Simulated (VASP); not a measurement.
A run of VASP 6.6.1 is set up as follows.

INCAR

```
PREC = Accurate ; ENCUT = 500
EDIFF = 1E-6 ; ISMEAR = -1
SIGMA = 0.1 ; LREAL = F
LASPH = T ; NELM = 120
ALGO = Normal ; ISIF = 2
LWAVE = F ; LCHARG = F
NBANDS = 12 ; GGA_COMPAT = F
```

File KPOINTS:

```
Automatic mesh
0
Gamma
  6 6 3
```

The input POSCAR:

```
As
1.0
    4.0023940000      0.0000000000      0.0000000000
   -2.0011970000      3.4661750000      0.0000000000
    0.0000000000      0.0000000000      6.5778050000
As
2
Direct
    0.3333333333      0.6666666667      0.3753170000
    0.6666666667      0.3333333333      0.8753170000
```

Potentials or basis: VASP PAW LDA potentials, release 64 (As).

Launch:

```console
$ cat potpaw_LDA.64/As/POTCAR > POTCAR
$ mpirun -np 1 vasp_std > vasp.out
```

Predict the band gap on the k mesh.

zero (band 5 reaches 0.56 eV, above the bottom of band 6 at -1.31 eV).

Predict the pressure.

-11.0 GPa.

Stress tensor (GPa, compression positive):
```
-11.23   0.00   0.00
  0.00 -11.23   0.00
  0.00   0.00 -10.50
```

The LDA single point behind this (2 atoms in its input) took 16 s of wall time on one MPI rank of Intel Xeon 8259CL. The host was shared, so the time is rough.
